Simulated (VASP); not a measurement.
# Be (C2/m) in VASP: single point with PBE+D3(BJ)

Aim: the single point of Be with PBE+D3(BJ).

All numbers are computed with VASP 6.6.1; they aren't measurements. Logs are shortened: lines on timing, memory, paths and dates and some standing lists are left out, and cuts for length are marked.

### Step 1. The cell of the first run

The structure is monoclinic, space group C2/m (No. 12). The conventional cell has a = 3.884 Å, b = 2.242 Å, c = 3.633 Å, α = 90.00°, β = 90.00°, γ = 90.00°. Within 2.6 Å of Be (site symmetry m) lie 12 Be at 1.96 to 2.46 Å.

### Step 2. Single point, PBE+D3(BJ)

The input, INCAR:

```
SYSTEM = Be
  PREC = Accurate
  ENCUT = 600
  EDIFF = 1E-6
  ISMEAR = -1
  SIGMA = 0.05
  LREAL = .FALSE.
  LASPH = .TRUE.
  NELM = 120
  ALGO = Normal
  ISIF = 2
  LWAVE = .FALSE.
  LCHARG = .TRUE.
  GGA = PE
  IVDW = 12
  LELF = .TRUE.
  LVHAR = .TRUE.
  NBANDS = 9
  GGA_COMPAT = .FALSE.
```

The input, KPOINTS:

```
Automatic mesh
0
G
  15 15 8
  0 0 0
```

The input, POSCAR:

```
Be
1.0
    2.2424371395      0.0000000000      0.0000000000
   -1.1212185697      1.9420075292      0.0000000000
    0.0000000000      0.0000000000      3.6327481659
Be
2
Direct
    0.2933333333      0.6466666667      0.2200000000
    0.7066666667      0.3533333333      0.7800000000
```

Potentials or basis: VASP PAW PBE potentials, release 64 (Be).

Started as:

```bash
$ cat potpaw_PBE.64/Be/POTCAR > POTCAR
$ mpirun -np 1 vasp_std > vasp.out
```

OUTCAR:

```text
SYSTEM = Be
   PREC = Accurate
   ENCUT = 600
   EDIFF = 1E-6
   ISMEAR = -1
   LREAL = .FALSE.
   LASPH = .TRUE.
   NELM = 120
   ISIF = 2
   GGA = PE
   IVDW = 12
 IVDW          = 12

 ion  position               nearest neighbor table
   1  0.293  0.647  0.220-   2 1.96   2 2.11   2 2.11   2 2.33
   2  0.707  0.353  0.780-   1 1.96   1 2.11   1 2.11   1 2.33

  LATTYP: Found a hexagonal cell.
 ALAT       =     2.2424371395
 C/A-ratio  =     1.6200000000

  Lattice vectors:

 A1 = (   2.2424371395,   0.0000000000,   0.0000000000)
 A2 = (  -1.1212185697,   1.9420075292,   0.0000000000)
 A3 = (   0.0000000000,   0.0000000000,   3.6327481659)

Analysis of symmetry for initial positions (statically):
=====================================================================
 Subroutine PRICEL returns:
 Original cell was already a primitive cell.

 Routine SETGRP: Setting up the symmetry group for a
 hexagonal supercell.

 Subroutine GETGRP returns: Found  4 space group operations
 (whereof  4 operations were pure point group operations)
 out of a pool of 24 trial point group operations.

The static configuration has the point symmetry C_2h.

Analysis of symmetry for dynamics (positions and initial velocities):
=====================================================================
 Subroutine PRICEL returns:
 Original cell was already a primitive cell.

 Routine SETGRP: Setting up the symmetry group for a
 hexagonal supercell.

 Subroutine GETGRP returns: Found  4 space group operations
 (whereof  4 operations were pure point group operations)
 out of a pool of 24 trial point group operations.

The dynamic configuration has the point symmetry C_2h.

 Subroutine INISYM returns: Found  4 space group operations
 (whereof  4 operations are pure point group operations),
 and found     1 'primitive' translations

----------------------------------------------------------------------------------------

                                     Primitive cell

  volume of cell :      15.8200

  direct lattice vectors                    reciprocal lattice vectors
     2.242437139  0.000000000  0.000000000     0.445943381  0.257465531  0.000000000
    -1.121218570  1.942007529  0.000000000     0.000000000  0.514931062  0.000000000
     0.000000000  0.000000000  3.632748166     0.000000000  0.000000000  0.275273692

  length of vectors
     2.242437139  2.242437139  3.632748166     0.514931062  0.514931062  0.275273692

  position of ions in fractional coordinates (direct lattice)
     0.293333333  0.646666667  0.220000000
     0.706666667  0.353333333  0.780000000

  ion indices of the primitive-cell ions
   primitive index   ion index
                 1           1
                 2           2

----------------------------------------------------------------------------------------

 KPOINTS: Automatic mesh

Automatic generation of k-mesh.
 Grid dimensions read from file:
 generate k-points for:   15   15    8

 Generating k-lattice:

  Cartesian coordinates                     Fractional coordinates (reciprocal lattice)
     0.029729559  0.017164369  0.000000000     0.066666667  0.000000000  0.000000000
     0.000000000  0.034328737  0.000000000     0.000000000  0.066666667  0.000000000
     0.000000000  0.000000000  0.034409212     0.000000000  0.000000000  0.125000000

  Length of vectors
     0.034328737  0.034328737  0.034409212

  Shift w.r.t. Gamma in fractional coordinates (k-lattice)
     0.000000000  0.000000000  0.000000000

 Subroutine IBZKPT returns following result:
 ===========================================

 Found    488 irreducible k-points:

 Following reciprocal coordinates:
            Coordinates               Weight
  0.000000  0.000000  0.000000      1.000000
  0.066667  0.000000  0.000000      2.000000
  0.000000  0.066667  0.000000      4.000000
  0.133333 -0.000000  0.000000      2.000000
  0.000000  0.133333  0.000000      4.000000
  0.200000 -0.000000  0.000000      2.000000
[... 16 lines left out ...]
 -0.266667  0.200000  0.000000      4.000000
  0.266667  0.066667  0.000000      4.000000
 [... further k-points ...]
   k-points           NKPTS =    488   k-points in BZ     NKDIM =    488   number of bands    NBANDS=      9
   number of dos      NEDOS =    301   number of ions     NIONS =      2
   total plane-waves  NPLWV =   9720
   dimension x,y,z NGX =    18 NGY =   18 NGZ =   30
   dimension x,y,z NGXF=    36 NGYF=   36 NGZF=   60
   ions per type =               2
   NGX,Y,Z   is equivalent  to a cutoff of  13.34, 13.34, 13.73 a.u.
   NGXF,Y,Z  is equivalent  to a cutoff of  26.69, 26.69, 27.46 a.u.
 SYSTEM =  Be
   PREC   = accura    normal or accurate (medium, high low for compatibility)
   ISTART =      0    job   : 0-new  1-cont  2-samecut
   ICHARG =      2    charge: 1-file 2-atom 10-const
   ISPIN  =      1    spin polarized calculation?
   LNONCOLLINEAR =      F non collinear calculations
   LSORBIT =      F    spin-orbit coupling
   LASPH  =      T    aspherical Exc in radial PAW
   ENCUT  =  600.0 eV  44.10 Ry    6.64 a.u.   4.48  4.48  7.26*2*pi/ulx,y,z
   NELM   =    120;   NELMIN=  2; NELMDL= -5     # of ELM steps
   EDIFF  = 0.1E-05   stopping-criterion for ELM
   LREAL  =      F    real-space projection
   EDIFFG = 0.1E-04   stopping-criterion for IOM
   NSW    =      0    number of steps for IOM
   IBRION =     -1    ionic relax: 0-MD 1-quasi-New 2-CG
   NFREE  =      0    steps in history (QN), initial steepest desc. (CG)
   ISIF   =      2    stress and relaxation
   ISYM   =      2    0-nonsym 1-usesym 2-fastsym
   POTIM  = 0.5000    time-step for ionic-motion
   TEBEG  =    0.0;   TEEND  =   0.0 temperature during run
   PSTRESS=    0.0 pullay stress
   NELECT =       4.0000    total number of electrons
   NUPDOWN=      -1.0000    fix difference up-down
   EMIN   =  10.00;   EMAX   =-10.00  energy-range for DOS
   EFERMI =   0.00;   METHOD = LEGACY
   ISMEAR =    -1;   SIGMA  =   0.05  broadening in eV -4-tet -1-fermi 0-gaus
   EFERMI_NEDOS =   21; number of points for ismear=-14 and -15
   IALGO  =     38    algorithm
   IMIX   =      4    mixing-type and parameters
     AMIX     =   0.40;   BMIX     =  1.00
     AMIX_MAG =   1.60;   BMIX_MAG =  1.00
  volume/ion in A,a.u.               =       7.91        53.38
  Fermi-wavevector in a.u.,A,eV,Ry     =   1.035204  1.956252 14.580651  1.071648
  Thomas-Fermi vector in A             =   2.169536
   LORBIT       =      0    0 simple, 1 ext, 2 COOP (PROOUT), +10 PAW based schemes
   GGA     = PE    functional components
   LHFCALC =     F    Hartree Fock is set to
   AEXX    =    0.0000 exact exchange contribution
   IVDW    =    12    specifies the selected vdW correction
   LEPSILON=     F    determine dielectric tensor
   LRPA    =     F    only Hartree local field effects (RPA)
 non-spin polarized calculation
  energy-cutoff  :      600.00
  volume of cell :       15.82
 maximum number of plane-waves:       551
 NGX is ok and might be reduce to    18

 number of electron       4.0000000 magnetization

 Free energy of the ion-electron system (eV)
  ---------------------------------------------------
  ext. energy  EPLUGINS =         0.00000000
  ---------------------------------------------------
  free energy    TOTEN  =        -7.29676941 eV

  energy without entropy =       -7.29601383  energy(sigma->0) =       -7.29639162

 E-fermi :   7.2199     XC(G=0): -10.5808

 val. band max:        7.1820073854   @ k =   0.2667   0.1333   0.0000
 cond. band min:       7.2747857873   @ k =   0.4000   0.3333   0.2500
 fundamental gap:      0.0927784018
 Fermi energy:         7.2199108976

 k-point     1 :       0.0000    0.0000    0.0000
  band No.  band energies     occupation
      1      -4.3765      2.00000
      2       2.4413      2.00000
      3       7.4091      0.04446
      4      22.9700      0.00000
      5      23.9416      0.00000
      6      25.4485      0.00000
      7      26.9340      0.00000
      8      28.1332      0.00000
      9      34.0909      0.00000

 k-point     2 :       0.0667    0.0000    0.0000
  band No.  band energies     occupation
      1      -4.2481      2.00000
      2       2.6125      2.00000
      3       7.4529      0.01876
      4      22.0897      0.00000
      5      22.8809      0.00000
      6      26.1341      0.00000
      7      26.7012      0.00000
      8      27.9149      0.00000
      9      31.8950      0.00000

 k-point     3 :       0.0000    0.0667    0.0000
  band No.  band energies     occupation
      1      -4.2477      2.00000
      2       2.6111      2.00000
      3       7.4615      0.01581
      4      22.1432      0.00000
      5      22.8228      0.00000
      6      25.5650      0.00000
      7      27.1142      0.00000
      8      28.0429      0.00000
      9      32.6176      0.00000

 k-point     4 :       0.1333   -0.0000    0.0000
  band No.  band energies     occupation
      1      -3.8626      2.00000
      2       3.1255      2.00000
      3       7.5696      0.00183
      4      19.8980      0.00000
      5      21.3119      0.00000
      6      26.1066      0.00000
      7      26.5132      0.00000
      8      27.0621      0.00000
      9      29.5918      0.00000

 k-point     5 :       0.0000    0.1333    0.0000
  band No.  band energies     occupation
      1      -3.8613      2.00000
      2       3.1196      2.00000
      3       7.6093      0.00083
      4      19.8124      0.00000
      5      21.2243      0.00000
      6      25.4292      0.00000
      7      26.6894      0.00000
      8      27.6505      0.00000
      9      30.3771      0.00000

 k-point     6 :       0.2000   -0.0000    0.0000
  band No.  band energies     occupation
      1      -3.2192      2.00000
      2       3.9790      2.00000
      3       7.6946      0.00015
      4      17.2924      0.00000
      5      19.8549      0.00000
      6      24.7252      0.00000
      7      25.3056      0.00000
      8      26.1809      0.00000
      9      27.7091      0.00000
[... 169 lines left out ...]
 k-point    21 :       0.2000    0.0667    0.0000
  band No.  band energies     occupation
      1      -2.7032      2.00000
      2       4.6579      2.00000
      3       7.7648      0.00004
      4      15.9349      0.00000
      5      18.4178      0.00000
      6      23.4507      0.00000
      7      24.1837      0.00000
      8      25.5937      0.00000
      9      28.3324      0.00000

 k-point    22 :      -0.0667    0.2667    0.0000
  band No.  band energies     occupation
      1      -2.7003      2.00000
      2       4.6304      2.00000
      3       7.9489      0.00000
      4      15.5630      0.00000
      5      18.3545      0.00000
      6      23.5437      0.00000
      7      24.6560      0.00000
      8      25.1565      0.00000
      9      29.2258      0.00000

 k-point    23 :      -0.2667    0.2000    0.0000
  band No.  band energies     occupation
      1      -2.7029      2.00000
      2       4.6414      2.00000
      3       7.8978      0.00000
      4      15.5867      0.00000
      5      18.4289      0.00000
      6      23.4573      0.00000
      7      24.8036      0.00000
      8      25.2398      0.00000
      9      28.8507      0.00000

 k-point    24 :       0.2667    0.0667    0.0000
  band No.  band energies     occupation
      1      -1.6727      2.00000
      2       6.0139      2.00000
      3       7.5040      0.00679
      4      13.9621      0.00000
      5      17.3326      0.00000
      6      20.6882      0.00000
      7      21.9055      0.00000
      8      24.9044      0.00000
      9      27.7916      0.00000

 [... further k-points ...]

------------------------ aborting loop because EDIFF is reached ----------------------------------------

 Edisp (eV)   -0.70925

 E8    (eV) :    -0.2455

  FORCE on cell =-STRESS in cart. coord.  units (eV):
  Direction    XX          YY          ZZ          XY          YZ          ZX
  --------------------------------------------------------------------------------------
  -------------------------------------------------------------------------------------
  Total      -0.10917    -0.45715    -0.31032     0.30136     0.27420     0.47492
  in kB     -11.05574   -46.29809   -31.42808    30.52077    27.76925    48.09773
  external pressure =      -29.59 kB  Pullay stress =        0.00 kB

 VOLUME and BASIS-vectors are now :
 -----------------------------------------------------------------------------
  energy-cutoff  :      600.00
  volume of cell :       15.82
      direct lattice vectors                 reciprocal lattice vectors
     2.242437139  0.000000000  0.000000000     0.445943381  0.257465531  0.000000000
    -1.121218570  1.942007529  0.000000000     0.000000000  0.514931062  0.000000000
     0.000000000  0.000000000  3.632748166     0.000000000  0.000000000  0.275273692

 POSITION                                       TOTAL-FORCE (eV/Angst)
 -----------------------------------------------------------------------------------
     -0.06727      1.25583      0.79920         0.613017      0.353925      1.762887
      1.18849      0.68618      2.83354        -0.613017     -0.353925     -1.762887
 -----------------------------------------------------------------------------------
    total drift:                               -0.000000      0.000000      0.000000

  FREE ENERGIE OF THE ION-ELECTRON SYSTEM (eV)
  ---------------------------------------------------
  free  energy   TOTEN  =        -8.0060210665 eV

  energy  without entropy=       -8.0052654927  energy(sigma->0) =       -8.00564328
```

Run time: 54 s. Hardware: 1 thread of Intel Xeon (Emerald Rapids), shared host; peak memory 0.19 GiB.

What came out:

| Property | Result |
| --- | --- |
| Free energy | -8.0060 eV |
| Pressure | -3.0 GPa |
| Largest force | 1.900 eV/Å |
| Band gap on the k mesh | zero (bands 2 and 3 overlap by 1.69 eV) |
| Dispersion energy per atom | -0.355 eV |

Forces on the atoms (eV/Å):
```
Be   0.613  0.354  1.763
Be  -0.613 -0.354 -1.763
```

Levels at points of the mesh, in eV from the Fermi level:
```
           k point  band 1  band 2  band 3  band 4  band 5  band 6
(0.00, 0.00, 0.00)  -11.60   -4.78    0.19   15.75   16.72   18.23
(0.00, 0.00, 0.50)   -9.94   -8.99    7.95   11.57   16.85   17.47
```

Caveat: forces of over 1 eV/Å act on the atoms, so gaps and moduli don't describe the material at rest.

The gap in the log of VASP goes by the Fermi energy; the results here count the filled bands.